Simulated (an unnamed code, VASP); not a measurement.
## Two plane-wave programs on Tl2Sn2H5

```xyz
9
Lattice="4.3589 0.0000 0.0000 0.0000 4.3589 0.0000 0.0000 0.0000 7.8086" Properties=species:S:1:pos:R:3 pbc="T T T"
Tl    0.0000    0.0000    0.0000
Tl    0.0000    0.0000    3.9043
Sn    2.1794    2.1794    1.8181
Sn    2.1794    2.1794    5.9905
H     2.1794    0.0000    2.0240
H     2.1794    0.0000    5.7846
H     2.1794    2.1794    3.9043
H     0.0000    2.1794    2.0240
H     0.0000    2.1794    5.7846
```

Change from the starting cell: species swapped into the K2Bi2O5 type (P4/mmm, No. 123).

Alike in both runs: functional PBE; k mesh 8 × 8 × 6; occupations gaussian, width 0.1 eV; no spin polarisation.

The unnamed code relaxed the structure, and its values are those at the end. VASP's run is a single point on that final structure, the one shown.

```csv
,VASP,unnamed code
version,VASP 6.6.1,unnamed code
potentials or method,"VASP PAW PBE potentials, release 64 (Tl_d, Sn_d, H)","scalar-relativistic, plane waves, PAW"
plane-wave cutoff (eV),520,420
valence electrons in the cell,59,59
```

|  | VASP | unnamed code | unnamed code less VASP |
| --- | --- | --- | --- |
| gap on the k mesh at the Fermi level (eV) | none | none | - |
| pressure (GPa) | -0.1 | 0.0 | +0.10 |

A gap of «none» marks a metal or a gap that the smearing closes. With one functional, cell and mesh, what is left measures potentials, basis and numerics.

Neither program's run includes spin-orbit coupling.

Time and hardware:

|  | unnamed code | VASP |
| --- | --- | --- |
| wall time | 134 s | not given |
| run on | 1 thread | 1 core |
| processor | Arm Neoverse V1 | virtual AMD Turin |
| launch command | `dft run input.yaml --threads 1 --pin off --max-ram 2560MiB --backend cpu --events-out ev --progress --plain --runs-dir out` | `mpirun -np 1 vasp_std > vasp.out` |

Each time is that of a single run on a shared host, so it is rough. The unnamed code's time covers its whole relaxation, of 6 steps. The unnamed code was a development build. These times show the scale of the cost.
